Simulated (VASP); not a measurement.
C, 2 atoms in the cell. The structure is cubic, space group Fd-3m (No. 227). The conventional cell has a = 3.535 Å, b = 3.535 Å, c = 3.535 Å, α = 90.00°, β = 90.00°, γ = 90.00°. C (site symmetry -43m) has 4 C at 1.53 Å within 2.0 Å.  This cell differs from its parent crystal: volume scaled by 0.97.

| Property | Result |
| --- | --- |
| Program | VASP 6.6.1 |
| Task | single point |
| Functional | PBE |
| Potentials or basis | VASP PAW PBE potentials, release 64 (C) |
| Cutoff | 520 eV |
| k mesh | 13 × 13 × 13 |
| Occupations | fermi-dirac, width 0.05 eV |
| Spin | no spin polarisation |
| Dipole correction | no |
| Further INCAR settings | ALGO = Normal; EDIFF = 1e-07; NBANDS = 11 |

Potentials or basis: VASP PAW PBE potentials, release 64 (C).

Run with:

```sh
$ cat potpaw_PBE.64/C/POTCAR > POTCAR
$ mpirun -np 1 vasp_std > vasp.out
```

Hardware: 1 thread of Intel Xeon 6975P-C, on a shared host.

Task: Estimate the wall time of this run.

Result: Run time: 6.4 s on 1 thread of Intel Xeon 6975P-C, on a shared host, peak memory 0.12 GiB. Counts: scf iterations 11, k points 84.
